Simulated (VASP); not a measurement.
# Ge3As2 (P6_3/mmc) in VASP: notebook

Runs on Ge3As2. Level: PBE. Tasks: single point.

All numbers are computed with VASP 6.6.1; they aren't measurements. Logs are shortened: lines on timing, memory, paths and dates and some standing lists are left out, and cuts for length are marked.

**1. The cell of the first run**

The structure is hexagonal, space group P6_3/mmc (No. 194). The conventional cell has a = 3.756 Å, b = 3.756 Å, c = 16.792 Å, α = 90.00°, β = 90.00°, γ = 120.00°. Ge (site symmetry -6m2) has 6 As at 2.78 Å and 12 Ge at 3.76 to 3.87 Å within 3.9 Å. Within 3.5 Å of Ge (site symmetry 3m) lie 4 As at 2.62 to 3.45 Å and 3 Ge at 2.93 Å. As (site symmetry 3m) has 7 Ge at 2.62 to 3.45 Å and 1 As at 3.46 Å within 3.5 Å.

The cell was generated, and may not be a known phase.

**2. Single point, PBE**

INCAR reads:

```
SYSTEM = Ge3As2
PREC = Accurate ; ENCUT = 500
EDIFF = 1E-6 ; ISMEAR = 0
SIGMA = 0.1 ; LREAL = .FALSE.
LASPH = .TRUE. ; NELM = 120
ALGO = Normal ; ISIF = 2
LWAVE = .FALSE. ; LCHARG = .FALSE.
GGA = PE ; NBANDS = 63
GGA_COMPAT = .FALSE.
```

KPOINTS reads:

```
Automatic mesh
0
G
  6 6 1
  0 0 0
```

POSCAR reads:

```
Ge3As2
1.0
    3.7564311742      0.0000000000      0.0000000000
   -1.8782155871      3.2531648244      0.0000000000
    0.0000000000      0.0000000000     16.7915973548
Ge As
6 4
Direct
    0.0000000000      0.0000000000      0.2500000000
    0.0000000000      0.0000000000      0.7500000000
    0.3333333333      0.6666666667      0.9411579899
    0.6666666667      0.3333333333      0.4411579899
    0.3333333333      0.6666666667      0.5588420101
    0.6666666667      0.3333333333      0.0588420101
    0.3333333333      0.6666666667      0.1468238530
    0.6666666667      0.3333333333      0.6468238530
    0.3333333333      0.6666666667      0.3531761470
    0.6666666667      0.3333333333      0.8531761470
```

Potentials or basis: VASP PAW PBE potentials, release 64 (Ge_d, As).

On the command line:

```console
$ cat potpaw_PBE.64/Ge_d/POTCAR potpaw_PBE.64/As/POTCAR > POTCAR
$ mpirun -np 1 vasp_std > vasp.out
```

OUTCAR:

```text
SYSTEM = Ge3As2
   PREC = Accurate
   ENCUT = 500
   EDIFF = 1E-6
   ISMEAR = 0
   LREAL = .FALSE.
   LASPH = .TRUE.
   NELM = 120
   ISIF = 2
   GGA = PE

 ion  position               nearest neighbor table
   1  0.000  0.000  0.250-   7 2.78   9 2.78   7 2.78   9 2.78   7 2.78   9 2.78
   2  0.000  0.000  0.750-   8 2.78  10 2.78   8 2.78  10 2.78   8 2.78  10 2.78
   3  0.333  0.667  0.941-  10 2.62  10 2.62  10 2.62
   4  0.667  0.333  0.441-   9 2.62   9 2.62   9 2.62
   5  0.333  0.667  0.559-   8 2.62   8 2.62   8 2.62
   6  0.667  0.333  0.059-   7 2.62   7 2.62   7 2.62
   7  0.333  0.667  0.147-   6 2.62   6 2.62   6 2.62   1 2.78   1 2.78   1 2.78
   8  0.667  0.333  0.647-   5 2.62   5 2.62   5 2.62   2 2.78   2 2.78   2 2.78
   9  0.333  0.667  0.353-   4 2.62   4 2.62   4 2.62   1 2.78   1 2.78   1 2.78
  10  0.667  0.333  0.853-   3 2.62   3 2.62   3 2.62   2 2.78   2 2.78   2 2.78

  LATTYP: Found a hexagonal cell.
 ALAT       =     3.7564311742
 C/A-ratio  =     4.4700931752

  Lattice vectors:

 A1 = (   3.7564311742,   0.0000000000,   0.0000000000)
 A2 = (  -1.8782155871,   3.2531648244,   0.0000000000)
 A3 = (   0.0000000000,   0.0000000000,  16.7915973548)

Analysis of symmetry for initial positions (statically):
=====================================================================
 Subroutine PRICEL returns:
 Original cell was already a primitive cell.

 Routine SETGRP: Setting up the symmetry group for a
 hexagonal supercell.

 Subroutine GETGRP returns: Found 24 space group operations
 (whereof 12 operations were pure point group operations)
 out of a pool of 24 trial point group operations.

The static configuration has the point symmetry D_3d.
 The point group associated with its full space group is D_6h.

Analysis of symmetry for dynamics (positions and initial velocities):
=====================================================================
 Subroutine PRICEL returns:
 Original cell was already a primitive cell.

 Routine SETGRP: Setting up the symmetry group for a
 hexagonal supercell.

 Subroutine GETGRP returns: Found 24 space group operations
 (whereof 12 operations were pure point group operations)
 out of a pool of 24 trial point group operations.

The dynamic configuration has the point symmetry D_3d.
 The point group associated with its full space group is D_6h.

 Subroutine INISYM returns: Found 24 space group operations
 (whereof 12 operations are pure point group operations),
 and found     1 'primitive' translations

----------------------------------------------------------------------------------------

                                     Primitive cell

  volume of cell :     205.1982

  direct lattice vectors                    reciprocal lattice vectors
     3.756431174  0.000000000  0.000000000     0.266210122  0.153696485  0.000000000
    -1.878215587  3.253164824  0.000000000     0.000000000  0.307392971  0.000000000
     0.000000000  0.000000000 16.791597355     0.000000000  0.000000000  0.059553596

  length of vectors
     3.756431174  3.756431174 16.791597355     0.307392971  0.307392971  0.059553596

  position of ions in fractional coordinates (direct lattice)
     0.000000000  0.000000000  0.250000000
     0.000000000  0.000000000  0.750000000
     0.333333333  0.666666667  0.941157990
     0.666666667  0.333333333  0.441157990
     0.333333333  0.666666667  0.558842010
     0.666666667  0.333333333  0.058842010
     0.333333333  0.666666667  0.146823853
     0.666666667  0.333333333  0.646823853
     0.333333333  0.666666667  0.353176147
     0.666666667  0.333333333  0.853176147

  ion indices of the primitive-cell ions
   primitive index   ion index
                 1           1
                 2           2
                 3           3
                 4           4
                 5           5
                 6           6
                 7           7
                 8           8
                 9           9
                10          10

----------------------------------------------------------------------------------------

 KPOINTS: Automatic mesh

Automatic generation of k-mesh.
 Grid dimensions read from file:
 generate k-points for:    6    6    1

 Generating k-lattice:

  Cartesian coordinates                     Fractional coordinates (reciprocal lattice)
     0.044368354  0.025616081  0.000000000     0.166666667 -0.000000000  0.000000000
     0.000000000  0.051232162  0.000000000     0.000000000  0.166666667  0.000000000
     0.000000000  0.000000000  0.059553596     0.000000000  0.000000000  1.000000000

  Length of vectors
     0.051232162  0.051232162  0.059553596

  Shift w.r.t. Gamma in fractional coordinates (k-lattice)
     0.000000000  0.000000000  0.000000000

 Subroutine IBZKPT returns following result:
 ===========================================

 Found      7 irreducible k-points:

 Following reciprocal coordinates:
            Coordinates               Weight
  0.000000  0.000000  0.000000      1.000000
  0.166667  0.000000  0.000000      6.000000
  0.333333  0.000000  0.000000      6.000000
  0.500000 -0.000000  0.000000      3.000000
  0.166667  0.166667  0.000000      6.000000
  0.333333  0.166667  0.000000     12.000000
  0.333333  0.333333  0.000000      2.000000
   k-points           NKPTS =      7   k-points in BZ     NKDIM =      7   number of bands    NBANDS=     63
   number of dos      NEDOS =    301   number of ions     NIONS =     10
   total plane-waves  NPLWV =  98784
   dimension x,y,z NGX =    28 NGY =   28 NGZ =  126
   dimension x,y,z NGXF=    56 NGYF=   56 NGZF=  252
   ions per type =               6   4
   NGX,Y,Z   is equivalent  to a cutoff of  12.39, 12.39, 12.47 a.u.
   NGXF,Y,Z  is equivalent  to a cutoff of  24.78, 24.78, 24.95 a.u.
 SYSTEM =  Ge3As2
   PREC   = accura    normal or accurate (medium, high low for compatibility)
   ISTART =      0    job   : 0-new  1-cont  2-samecut
   ICHARG =      2    charge: 1-file 2-atom 10-const
   ISPIN  =      1    spin polarized calculation?
   LNONCOLLINEAR =      F non collinear calculations
   LSORBIT =      F    spin-orbit coupling
   LASPH  =      T    aspherical Exc in radial PAW
   ENCUT  =  500.0 eV  36.75 Ry    6.06 a.u.   6.85  6.85 30.61*2*pi/ulx,y,z
   NELM   =    120;   NELMIN=  2; NELMDL= -5     # of ELM steps
   EDIFF  = 0.1E-05   stopping-criterion for ELM
   LREAL  =      F    real-space projection
   EDIFFG = 0.1E-04   stopping-criterion for IOM
   NSW    =      0    number of steps for IOM
   IBRION =     -1    ionic relax: 0-MD 1-quasi-New 2-CG
   NFREE  =      0    steps in history (QN), initial steepest desc. (CG)
   ISIF   =      2    stress and relaxation
   ISYM   =      2    0-nonsym 1-usesym 2-fastsym
   POTIM  = 0.5000    time-step for ionic-motion
   TEBEG  =    0.0;   TEEND  =   0.0 temperature during run
   PSTRESS=    0.0 pullay stress
   NELECT =     104.0000    total number of electrons
   NUPDOWN=      -1.0000    fix difference up-down
   EMIN   =  10.00;   EMAX   =-10.00  energy-range for DOS
   EFERMI =   0.00;   METHOD = LEGACY
   ISMEAR =     0;   SIGMA  =   0.10  broadening in eV -4-tet -1-fermi 0-gaus
   EFERMI_NEDOS =   21; number of points for ismear=-14 and -15
   IALGO  =     38    algorithm
   IMIX   =      4    mixing-type and parameters
     AMIX     =   0.40;   BMIX     =  1.00
     AMIX_MAG =   1.60;   BMIX_MAG =  1.00
  volume/ion in A,a.u.               =      20.52       138.47
  Fermi-wavevector in a.u.,A,eV,Ry     =   1.305253  2.466571 23.180055  1.703686
  Thomas-Fermi vector in A             =   2.436135
   LORBIT       =      0    0 simple, 1 ext, 2 COOP (PROOUT), +10 PAW based schemes
   GGA     = PE    functional components
   LHFCALC =     F    Hartree Fock is set to
   AEXX    =    0.0000 exact exchange contribution
   IVDW    =     0    specifies the selected vdW correction
   LEPSILON=     F    determine dielectric tensor
   LRPA    =     F    only Hartree local field effects (RPA)
 non-spin polarized calculation
 Gauss-broadening in eV      SIGMA  =   0.10
  energy-cutoff  :      500.00
  volume of cell :      205.20
 maximum number of plane-waves:      5254
 NGX is ok and might be reduce to    28

 number of electron     103.9999979 magnetization

 Free energy of the ion-electron system (eV)
  ---------------------------------------------------
  ext. energy  EPLUGINS =         0.00000000
  ---------------------------------------------------
  free energy    TOTEN  =       -43.46190694 eV

  energy without entropy =      -43.42457401  energy(sigma->0) =      -43.44324047

 E-fermi :   5.6723     XC(G=0): -10.5244

 val. band max:        5.6439170396   @ k =   0.1667   0.1667   0.0000
 cond. band min:       5.7108482641   @ k =   0.3333   0.0000   0.0000
 fundamental gap:      0.0669312245
 Fermi energy:         5.6722598939

 k-point     1 :       0.0000    0.0000    0.0000
  band No.  band energies     occupation
      1     -19.0974      2.00000
      2     -19.0974      2.00000
      3     -19.0974      2.00000
      4     -19.0974      2.00000
      5     -19.0853      2.00000
      6     -19.0853      2.00000
[... 55 lines left out ...]
     62       9.0429      0.00000
     63       9.8041      0.00000

 k-point     2 :       0.1667    0.0000    0.0000
  band No.  band energies     occupation
      1     -19.0979      2.00000
      2     -19.0979      2.00000
      3     -19.0947      2.00000
      4     -19.0947      2.00000
      5     -19.0872      2.00000
      6     -19.0872      2.00000
[... 55 lines left out ...]
     62       9.8299      0.00000
     63       9.9820      0.00000

 k-point     3 :       0.3333    0.0000    0.0000
  band No.  band energies     occupation
      1     -19.0991      2.00000
      2     -19.0991      2.00000
      3     -19.0910      2.00000
      4     -19.0910      2.00000
      5     -19.0894      2.00000
      6     -19.0894      2.00000
[... 55 lines left out ...]
     62       9.7494      0.00000
     63      10.1506      0.00000

 k-point     4 :       0.5000   -0.0000    0.0000
  band No.  band energies     occupation
      1     -19.0998      2.00000
      2     -19.0998      2.00000
      3     -19.0929      2.00000
      4     -19.0929      2.00000
      5     -19.0869      2.00000
      6     -19.0869      2.00000
[... 55 lines left out ...]
     62       8.8951      0.00000
     63       9.2068      0.00000

 k-point     5 :       0.1667    0.1667    0.0000
  band No.  band energies     occupation
      1     -19.0977      2.00000
      2     -19.0977      2.00000
      3     -19.0918      2.00000
      4     -19.0918      2.00000
      5     -19.0898      2.00000
      6     -19.0897      2.00000
[... 55 lines left out ...]
     62       9.9416      0.00000
     63      10.0422      0.00000

 k-point     6 :       0.3333    0.1667    0.0000
  band No.  band energies     occupation
      1     -19.0974      2.00000
      2     -19.0974      2.00000
      3     -19.0921      2.00000
      4     -19.0921      2.00000
      5     -19.0888      2.00000
      6     -19.0888      2.00000
[... 55 lines left out ...]
     62      10.2539      0.00000
     63      10.3234      0.00000

 k-point     7 :       0.3333    0.3333    0.0000
  band No.  band energies     occupation
      1     -19.0938      2.00000
      2     -19.0938      2.00000
      3     -19.0918      2.00000
      4     -19.0918      2.00000
      5     -19.0909      2.00000
      6     -19.0909      2.00000
[... 55 lines left out ...]
     62      10.8638      0.00000
     63      11.0905      0.00000

------------------------ aborting loop because EDIFF is reached ----------------------------------------

  FORCE on cell =-STRESS in cart. coord.  units (eV):
  Direction    XX          YY          ZZ          XY          YZ          ZX
  --------------------------------------------------------------------------------------
  -------------------------------------------------------------------------------------
  Total        0.5820353      0.5820353      6.8649721      0.0000000      0.0000000     -0.0000000
  in kB        4.5445028      4.5445028     53.6013646      0.0000000      0.0000000     -0.0000000
  external PRESSURE =      20.8967900 kB  Pullay stress =       0.0000000 kB

 VOLUME and BASIS-vectors are now :
 -----------------------------------------------------------------------------
  energy-cutoff  :      500.00
  volume of cell :      205.20
      direct lattice vectors                 reciprocal lattice vectors
     3.756431174  0.000000000  0.000000000     0.266210122  0.153696485  0.000000000
    -1.878215587  3.253164824  0.000000000     0.000000000  0.307392971  0.000000000
     0.000000000  0.000000000 16.791597355     0.000000000  0.000000000  0.059553596

 POSITION                                       TOTAL-FORCE (eV/Angst)
 -----------------------------------------------------------------------------------
      0.00000      0.00000      4.19790        -0.000000      0.000000     -0.000000
      0.00000      0.00000     12.59370        -0.000000     -0.000000     -0.000000
     -0.00000      2.16878     15.80355         0.000000      0.000000     -0.492194
      1.87822      1.08439      7.40775         0.000000     -0.000000     -0.492194
     -0.00000      2.16878      9.38385         0.000000     -0.000000      0.492194
      1.87822      1.08439      0.98805        -0.000000     -0.000000      0.492194
     -0.00000      2.16878      2.46541        -0.000000     -0.000000     -0.185578
      1.87822      1.08439     10.86121        -0.000000     -0.000000     -0.185578
     -0.00000      2.16878      5.93039        -0.000000      0.000000      0.185578
      1.87822      1.08439     14.32619        -0.000000      0.000000      0.185578
 -----------------------------------------------------------------------------------
    total drift:                               -0.000000      0.000000      0.000000

  FREE ENERGIE OF THE ION-ELECTRON SYSTEM (eV)
  ---------------------------------------------------
  free  energy   TOTEN  =       -43.4619069357 eV

  energy  without entropy=      -43.4245740089  energy(sigma->0) =      -43.44324047
```

Wall time 2.1 min (1 thread of Intel Xeon 8481C, shared host); peak memory 0.33 GiB.

Results:

```
Free energy            : -43.4619 eV
Pressure               : 2.1 GPa
Largest force          : 0.492 eV/Å
Band gap on the k mesh : zero (bands 52 and 53 overlap by 1.96 eV)
```

Forces in eV/Å, atoms in the order of the input:
```
Ge   0.000  0.000  0.000
Ge   0.000  0.000  0.000
Ge   0.000  0.000 -0.492
Ge   0.000  0.000 -0.492
Ge   0.000  0.000  0.492
Ge   0.000  0.000  0.492
As   0.000  0.000 -0.186
As   0.000  0.000 -0.186
As   0.000  0.000  0.186
As   0.000  0.000  0.186
```

Stress tensor (GPa, compression positive):
```
0.45 0.00 0.00
0.00 0.45 0.00
0.00 0.00 5.36
```

Caveat: the k points lie up to 0.37 Å⁻¹ apart, too coarse for converged energies and pressures of a metal.

**3. Single point, PBE**

This run uses another cell than the first one, of 21.44 Å³/atom.

INCAR reads:

```
PREC = Accurate
ENCUT = 500
EDIFF = 1E-6
ISMEAR = 0
SIGMA = 0.1
LREAL = F
LASPH = T
NELM = 120
ALGO = Normal
ISIF = 2
LWAVE = F
LCHARG = F
GGA = PE
NBANDS = 63
GGA_COMPAT = F
```

KPOINTS reads:

```
regular mesh
0
Gamma
  6 6 1
```

POSCAR reads:

```
Ge3As2
1.0
    3.7369681380      0.0000000000      0.0000000000
   -1.8684840690      3.2363093406      0.0000000000
    0.0000000000      0.0000000000     17.7238873982
Ge As
6 4
Direct
    0.0000000000      0.0000000000      0.2500000000
    0.0000000000      0.0000000000      0.7500000000
    0.3333333333      0.6666666667      0.9341338295
    0.6666666667      0.3333333333      0.4341338295
    0.3333333333      0.6666666667      0.5658661705
    0.6666666667      0.3333333333      0.0658661705
    0.3333333333      0.6666666667      0.1466012696
    0.6666666667      0.3333333333      0.6466012696
    0.3333333333      0.6666666667      0.3533987304
    0.6666666667      0.3333333333      0.8533987304
```

Potentials or basis: VASP PAW PBE potentials, release 64 (Ge_d, As).

On the command line:

```console
$ cat potpaw_PBE.64/Ge_d/POTCAR potpaw_PBE.64/As/POTCAR > POTCAR
$ mpirun -np 1 vasp_std > vasp.out
```

It took 2.4 min on 1 thread of Intel Xeon (Emerald Rapids), shared host; peak memory 0.34 GiB.

The run converged. Its results:

| Property | Result |
| --- | --- |
| Free energy | -43.7826 eV |
| Pressure | 0.2 GPa |
| Largest force | 0.011 eV/Å |
| Band gap on the k mesh | zero (bands 52 and 53 overlap by 2.44 eV) |

Forces on the atoms (eV/Å):
```
Ge   0.000  0.000  0.000
Ge   0.000  0.000  0.000
Ge   0.000  0.000 -0.002
Ge   0.000  0.000 -0.002
Ge   0.000  0.000  0.002
Ge   0.000  0.000  0.002
As   0.000  0.000 -0.011
As   0.000  0.000 -0.011
As   0.000  0.000  0.011
As   0.000  0.000  0.011
```

Stress tensor (GPa, compression positive):
```
 0.27  0.00  0.00
 0.00  0.27  0.00
 0.00  0.00 -0.08
```

Levels at points of the mesh, in eV from the Fermi level:
| k point | band 49 | band 50 | band 51 | band 52 | band 53 | band 54 | band 55 | band 56 |
| --- | --- | --- | --- | --- | --- | --- | --- | --- |
| (0.00, 0.00, 0.00) | 0.00 | 0.14 | 0.19 | 1.54 | 1.73 | 1.73 | 2.00 | 2.05 |
| (0.50, 0.00, 0.00) | -1.67 | -1.67 | -1.54 | -1.48 | 0.39 | 0.72 | 0.78 | 0.87 |

The gap in the log of VASP goes by the Fermi energy; the results here count the filled bands.